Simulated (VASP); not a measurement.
Input of a VASP 6.6.1 run:

File INCAR:

```
SYSTEM = PtSe2
PREC = Accurate ; ENCUT = 400
EDIFF = 1E-6 ; ISMEAR = 0
SIGMA = 0.02 ; LREAL = .FALSE.
LASPH = .TRUE. ; NELM = 120
ALGO = Normal ; ISIF = 2
LWAVE = .FALSE. ; LCHARG = .FALSE.
LDIPOL = .TRUE. ; IDIPOL = 3
DIPOL = 0.5 0.5 0.500 ; GGA = PE
IVDW = 12 ; NBANDS = 18
GGA_COMPAT = .FALSE. ; NELMDL = -8
```

Contents of KPOINTS:

```
Automatic mesh
0
G
  9 9 1
  0 0 0
```

The input POSCAR:

```
PtSe2
1.0
    3.5830000000      0.0000000000      0.0000000000
   -1.7915000000      3.1029690218      0.0000000000
    0.0000000000      0.0000000000     32.0000000000
Pt Se
1 2
Direct
    0.0000000000      0.0000000000      0.5000000000
    0.3333333333      0.6666666667      0.5432031250
    0.6666666667      0.3333333333      0.4567968750
```

Potentials or basis: VASP PAW PBE potentials, release 64 (Pt, Se).

Launch:

```bash
$ cat potpaw_PBE.64/Pt/POTCAR potpaw_PBE.64/Se/POTCAR > POTCAR
$ mpirun -np 1 vasp_std > vasp.out
```

Question: Estimate the dispersion energy per atom.

Answer: -0.317 eV.

Question: What does it give for the largest force?

Answer: 0.184 eV/Å.

Question: Estimate the band gap on the k mesh.

Answer: 1.16 eV (least direct gap 1.42 eV).

Forces in eV/Å, atoms in the order of the input:
```
Pt   0.000  0.000  0.000
Se   0.000  0.000  0.184
Se   0.000  0.000 -0.184
```

Caveat: spin-orbit coupling is left out, which moves the levels of the heavy elements.

Run time: the PBE+D3(BJ) single point behind this (3 atoms in its input) took 80 s of wall time on one MPI rank of Intel Xeon 8481C. The host was shared with other jobs.
